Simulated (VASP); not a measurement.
# YB7 (Pm-3m) in VASP: further runs

The runs below take YB7 through relaxation of cell and atoms, single point, with PBE.

Everything below comes from runs of VASP 6.6.1. Logs are shortened: lines on timing, memory, paths and dates and some standing lists are left out, and cuts for length are marked.

## 1. The cell of the first run

It takes space group Pm-3m (No. 221, cubic). Conventional cell: a = 4.618 Å, b = 4.618 Å, c = 4.618 Å, α = 90.00°, β = 90.00°, γ = 90.00°. Y (site symmetry m-3m) has 32 B at 3.35 to 4.00 Å within 4.4 Å. Within 2.1 Å of B (site symmetry m-3m) lie 6 B at 1.56 Å. Within 2.0 Å of B (site symmetry 4mm) lie 2 B at 1.50 to 1.56 Å.

The cell was generated, and may not be a known phase.

## 2. Relaxation of cell and atoms, PBE

INCAR reads:

```
ALGO     = Normal         # electronic algorithm
EDIFF    = 1E-7           # SCF threshold, eV
EDIFFG   = -0.01          # ionic threshold
ENCUT    = 500            # plane-wave cutoff, eV
GGA      = PE             # functional
GGA_COMPAT= False        
IBRION   = 2              # ionic algorithm
ISIF     = 3              # what is computed and relaxed
ISMEAR   = 0              # smearing method
LASPH    = True           # aspherical terms in the spheres
LCHARG   = False          # write CHGCAR
LREAL    = False          # projectors in reciprocal space
LWAVE    = False          # write WAVECAR
NELM     = 120            # most SCF steps
NELMIN   = 4            
NSW      = 100            # ionic steps
PREC     = Accurate       # precision mode
SIGMA    = 0.1            # smearing width, eV
```

KPOINTS reads:

```
k-points
0
Gamma
  8 8 8
```

POSCAR reads:

```
YB7
1.0
    4.6178275349      0.0000000000      0.0000000000
    0.0000000000      4.6178275349      0.0000000000
    0.0000000000      0.0000000000      4.6178275349
Y B
1 7
Direct
    0.0000000000      0.0000000000      0.0000000000
    0.5000000000      0.5000000000      0.5000000000
    0.8372436651      0.5000000000      0.5000000000
    0.1627563349      0.5000000000      0.5000000000
    0.5000000000      0.8372436651      0.5000000000
    0.5000000000      0.1627563349      0.5000000000
    0.5000000000      0.5000000000      0.8372436651
    0.5000000000      0.5000000000      0.1627563349
```

Potentials or basis: VASP PAW PBE potentials, release 64 (Y_sv, B).

Run with:

```sh
> cat potpaw_PBE.64/Y_sv/POTCAR potpaw_PBE.64/B/POTCAR > POTCAR
> mpirun -np 1 vasp_std > vasp.out
```

OUTCAR:

```text
EDIFF = 1E-7
   EDIFFG = -0.01
   ENCUT = 500
   GGA = PE
   IBRION = 2
   ISIF = 3
   ISMEAR = 0
   LASPH = True
   LREAL = False
   NELM = 120
   NELMIN = 4
   NSW = 100
   PREC = Accurate

 ion  position               nearest neighbor table
   1  0.000  0.000  0.000-
   2  0.500  0.500  0.500-   3 1.56   4 1.56   5 1.56   6 1.56   7 1.56   8 1.56
   3  0.837  0.500  0.500-   4 1.50   2 1.56
   4  0.163  0.500  0.500-   3 1.50   2 1.56
   5  0.500  0.837  0.500-   6 1.50   2 1.56
   6  0.500  0.163  0.500-   5 1.50   2 1.56
   7  0.500  0.500  0.837-   8 1.50   2 1.56
   8  0.500  0.500  0.163-   7 1.50   2 1.56

  LATTYP: Found a simple cubic cell.
 ALAT       =     4.6178275349

  Lattice vectors:

 A1 = (   4.6178275349,   0.0000000000,   0.0000000000)
 A2 = (   0.0000000000,   4.6178275349,   0.0000000000)
 A3 = (   0.0000000000,   0.0000000000,   4.6178275349)

Analysis of symmetry for initial positions (statically):
=====================================================================
 Subroutine PRICEL returns:
 Original cell was already a primitive cell.

 Routine SETGRP: Setting up the symmetry group for a
 simple cubic supercell.

 Subroutine GETGRP returns: Found 48 space group operations
 (whereof 48 operations were pure point group operations)
 out of a pool of 48 trial point group operations.

The static configuration has the point symmetry O_h .

Analysis of symmetry for dynamics (positions and initial velocities):
=====================================================================
 Subroutine PRICEL returns:
 Original cell was already a primitive cell.

 Routine SETGRP: Setting up the symmetry group for a
 simple cubic supercell.

 Subroutine GETGRP returns: Found 48 space group operations
 (whereof 48 operations were pure point group operations)
 out of a pool of 48 trial point group operations.

The dynamic configuration has the point symmetry O_h .

 Subroutine INISYM returns: Found 48 space group operations
 (whereof 48 operations are pure point group operations),
 and found     1 'primitive' translations

----------------------------------------------------------------------------------------

                                     Primitive cell

  volume of cell :      98.4721

  direct lattice vectors                    reciprocal lattice vectors
     4.617827535  0.000000000  0.000000000     0.216552046  0.000000000  0.000000000
     0.000000000  4.617827535  0.000000000     0.000000000  0.216552046  0.000000000
     0.000000000  0.000000000  4.617827535     0.000000000  0.000000000  0.216552046

  length of vectors
     4.617827535  4.617827535  4.617827535     0.216552046  0.216552046  0.216552046

  position of ions in fractional coordinates (direct lattice)
     0.000000000  0.000000000  0.000000000
     0.500000000  0.500000000  0.500000000
     0.837243665  0.500000000  0.500000000
     0.162756335  0.500000000  0.500000000
     0.500000000  0.837243665  0.500000000
     0.500000000  0.162756335  0.500000000
     0.500000000  0.500000000  0.837243665
     0.500000000  0.500000000  0.162756335

  ion indices of the primitive-cell ions
   primitive index   ion index
                 1           1
                 2           2
                 3           3
                 4           4
                 5           5
                 6           6
                 7           7
                 8           8

----------------------------------------------------------------------------------------

 KPOINTS: k-points

Automatic generation of k-mesh.
 Grid dimensions read from file:
 generate k-points for:    8    8    8

 Generating k-lattice:

  Cartesian coordinates                     Fractional coordinates (reciprocal lattice)
     0.027069006  0.000000000  0.000000000     0.125000000  0.000000000  0.000000000
     0.000000000  0.027069006  0.000000000     0.000000000  0.125000000  0.000000000
     0.000000000  0.000000000  0.027069006     0.000000000  0.000000000  0.125000000

  Length of vectors
     0.027069006  0.027069006  0.027069006

  Shift w.r.t. Gamma in fractional coordinates (k-lattice)
     0.000000000  0.000000000  0.000000000

 Subroutine IBZKPT returns following result:
 ===========================================

 Found     35 irreducible k-points:

 Following reciprocal coordinates:
            Coordinates               Weight
  0.000000  0.000000  0.000000      1.000000
  0.125000  0.000000  0.000000      6.000000
  0.250000  0.000000  0.000000      6.000000
  0.375000  0.000000  0.000000      6.000000
  0.500000  0.000000  0.000000      3.000000
  0.125000  0.125000  0.000000     12.000000
[... 16 lines left out ...]
  0.375000  0.375000  0.125000     24.000000
  0.500000  0.375000  0.125000     24.000000
 [... further k-points ...]
   k-points           NKPTS =     35   k-points in BZ     NKDIM =     35   number of bands    NBANDS=     21
   number of dos      NEDOS =    301   number of ions     NIONS =      8
   total plane-waves  NPLWV =  46656
   dimension x,y,z NGX =    36 NGY =   36 NGZ =   36
   dimension x,y,z NGXF=    72 NGYF=   72 NGZF=   72
   ions per type =               1   7
   NGX,Y,Z   is equivalent  to a cutoff of  12.96, 12.96, 12.96 a.u.
   NGXF,Y,Z  is equivalent  to a cutoff of  25.92, 25.92, 25.92 a.u.
 SYSTEM =  unknown system
   PREC   = accura    normal or accurate (medium, high low for compatibility)
   ISTART =      0    job   : 0-new  1-cont  2-samecut
   ICHARG =      2    charge: 1-file 2-atom 10-const
   ISPIN  =      1    spin polarized calculation?
   LNONCOLLINEAR =      F non collinear calculations
   LSORBIT =      F    spin-orbit coupling
   LASPH  =      T    aspherical Exc in radial PAW
   ENCUT  =  500.0 eV  36.75 Ry    6.06 a.u.   8.42  8.42  8.42*2*pi/ulx,y,z
   NELM   =    120;   NELMIN=  4; NELMDL= -5     # of ELM steps
   EDIFF  = 0.1E-06   stopping-criterion for ELM
   LREAL  =      F    real-space projection
   EDIFFG = -.1E-01   stopping-criterion for IOM
   NSW    =    100    number of steps for IOM
   IBRION =      2    ionic relax: 0-MD 1-quasi-New 2-CG
   NFREE  =      1    steps in history (QN), initial steepest desc. (CG)
   ISIF   =      3    stress and relaxation
   ISYM   =      2    0-nonsym 1-usesym 2-fastsym
   POTIM  = 0.5000    time-step for ionic-motion
   TEBEG  =    0.0;   TEEND  =   0.0 temperature during run
   PSTRESS=    0.0 pullay stress
   NELECT =      32.0000    total number of electrons
   NUPDOWN=      -1.0000    fix difference up-down
   EMIN   =  10.00;   EMAX   =-10.00  energy-range for DOS
   EFERMI =   0.00;   METHOD = LEGACY
   ISMEAR =     0;   SIGMA  =   0.10  broadening in eV -4-tet -1-fermi 0-gaus
   EFERMI_NEDOS =   21; number of points for ismear=-14 and -15
   IALGO  =     38    algorithm
   IMIX   =      4    mixing-type and parameters
     AMIX     =   0.40;   BMIX     =  1.00
     AMIX_MAG =   1.60;   BMIX_MAG =  1.00
  volume/ion in A,a.u.               =      12.31        83.07
  Fermi-wavevector in a.u.,A,eV,Ry     =   1.125521  2.126927 17.235841  1.266799
  Thomas-Fermi vector in A             =   2.262199
   LORBIT       =      0    0 simple, 1 ext, 2 COOP (PROOUT), +10 PAW based schemes
   GGA     = PE    functional components
   LHFCALC =     F    Hartree Fock is set to
   AEXX    =    0.0000 exact exchange contribution
   IVDW    =     0    specifies the selected vdW correction
   LEPSILON=     F    determine dielectric tensor
   LRPA    =     F    only Hartree local field effects (RPA)
 conjugate gradient relaxation of ions
 non-spin polarized calculation
 Gauss-broadening in eV      SIGMA  =   0.10
  energy-cutoff  :      500.00
  volume of cell :       98.47
 maximum number of plane-waves:      2522
 NGX is ok and might be reduce to    36

--------------------------------------- Ionic step        1  -------------------------------------------

 number of electron      31.9999999 magnetization

 Free energy of the ion-electron system (eV)
  ---------------------------------------------------
  ext. energy  EPLUGINS =         0.00000000
  ---------------------------------------------------
  free energy    TOTEN  =       -45.97407577 eV

  energy without entropy =      -45.96518496  energy(sigma->0) =      -45.96963037

------------------------ aborting loop because EDIFF is reached ----------------------------------------

  FORCE on cell =-STRESS in cart. coord.  units (eV):
  Direction    XX          YY          ZZ          XY          YZ          ZX
  --------------------------------------------------------------------------------------
  -------------------------------------------------------------------------------------
  Total        0.2642587      0.2642587      0.2642587     -0.0000000      0.0000000     -0.0000000
  in kB        4.2995869      4.2995869      4.2995869     -0.0000000      0.0000000     -0.0000000
  external PRESSURE =       4.2995869 kB  Pullay stress =       0.0000000 kB
[... 111 lines left out ...]
  energy  without entropy=      -45.9694039760  energy(sigma->0) =      -45.97387018

--------------------------------------- Ionic step        4  -------------------------------------------

 number of electron      31.9999999 magnetization

 Free energy of the ion-electron system (eV)
  ---------------------------------------------------
  ext. energy  EPLUGINS =         0.00000000
  ---------------------------------------------------
  free energy    TOTEN  =       -45.97890115 eV

  energy without entropy =      -45.96986443  energy(sigma->0) =      -45.97438279

 E-fermi :   4.6072     XC(G=0): -10.0254

 val. band max:        4.6010879697   @ k =   0.3750   0.3750   0.2500
 cond. band min:       4.6280923653   @ k =   0.1250   0.1250   0.0000
 fundamental gap:      0.0270043956
 Fermi energy:         4.6072075864

 k-point     1 :       0.0000    0.0000    0.0000
  band No.  band energies     occupation
      1     -39.9895      2.00000
      2     -19.8584      2.00000
      3     -19.8584      2.00000
      4     -19.8584      2.00000
      5     -10.9085      2.00000
      6      -5.1195      2.00000
[... 550 lines left out ...]
      5     -10.5234      2.00000
      6      -6.3400      2.00000
[... 13 lines left out ...]
     20       6.5499      0.00000
     21       6.9906      0.00000

 [... further k-points ...]

------------------------ aborting loop because EDIFF is reached ----------------------------------------

  FORCE on cell =-STRESS in cart. coord.  units (eV):
  Direction    XX          YY          ZZ          XY          YZ          ZX
  --------------------------------------------------------------------------------------
  -------------------------------------------------------------------------------------
  Total       -0.0583564     -0.0583564     -0.0583564     -0.0000000     -0.0000000     -0.0000000
  in kB       -0.9437163     -0.9437163     -0.9437163     -0.0000000     -0.0000000     -0.0000000
  external PRESSURE =      -0.9437163 kB  Pullay stress =       0.0000000 kB
[... 23 lines left out ...]
  FREE ENERGIE OF THE ION-ELECTRON SYSTEM (eV)
  ---------------------------------------------------
  free  energy   TOTEN  =       -45.9789011464 eV

  energy  without entropy=      -45.9698644266  energy(sigma->0) =      -45.97438279

 reached required accuracy - stopping structural energy minimisation
```

Run time: 4.9 min. Hardware: 1 thread of Intel Xeon (Emerald Rapids), shared host; peak memory 0.25 GiB.

What came out:

| Quantity | Value |
| --- | --- |
| Free energy | -45.9789 eV |
| Relaxed volume | 12.38 Å³/atom |
| Relaxed cell | a = 4.627 Å, b = 4.627 Å, c = 4.627 Å, α = 90.00°, β = 90.00°, γ = 90.00° |
| Space group after relaxing (to 0.1 Å) | Pm-3m (No. 221) |
| Energy gained by relaxing | 0.6 meV/atom |
| Ionic steps | 4 |
| Pressure after relaxing | -0.1 GPa |
| Band gap on the k mesh | zero (bands 16 and 17 overlap by 2.69 eV) |

Forces in eV/Å, atoms in the order of the input:
```
Y    0.000  0.000  0.000
B    0.000  0.000  0.000
B    0.003  0.000  0.000
B   -0.003  0.000  0.000
B    0.000  0.003  0.000
B    0.000 -0.003  0.000
B    0.000  0.000  0.003
B    0.000  0.000 -0.003
```

The path:
| step | energy change (eV) | largest force (eV/Å) | pressure (GPa) | volume (Å³) |
| --- | --- | --- | --- | --- |
| 1 | 0.0000 | 0.3269 | 0.43 | 98.47 |
| 2 | 0.0299 | 1.0112 | 0.77 | 98.94 |
| 3 | -0.0043 | 0.0164 | 0.48 | 98.60 |
| 4 | -0.0048 | 0.0027 | -0.09 | 99.07 |

Final structure:
```
Y B
1.0
     4.62721    0.00000    0.00000
     0.00000    4.62721    0.00000
     0.00000    0.00000    4.62721
Y B
1 7
Direct
  0.00000 0.00000 0.00000
  0.50000 0.50000 0.50000
  0.83817 0.50000 0.50000
  0.16183 0.50000 0.50000
  0.50000 0.83817 0.50000
  0.50000 0.16183 0.50000
  0.50000 0.50000 0.83817
  0.50000 0.50000 0.16183
```

Levels at points of the mesh, in eV from the Fermi level:
```csv
k point,band 14,band 15,band 16,band 17,band 18,band 19
"(0.00, 0.00, 0.00)",-1.12,-0.67,-0.67,-0.67,-0.07,-0.07
"(0.50, 0.00, 0.00)",-2.36,-1.50,-1.12,-1.12,-0.62,1.21
"(0.50, 0.50, 0.00)",-3.85,-1.04,-1.04,1.11,1.34,1.48
"(0.50, 0.50, 0.50)",-5.27,1.24,1.58,1.58,1.58,2.00
```

(Continued in part 2 of 2.)

The gap in the log of VASP goes by the Fermi energy; the results here count the filled bands.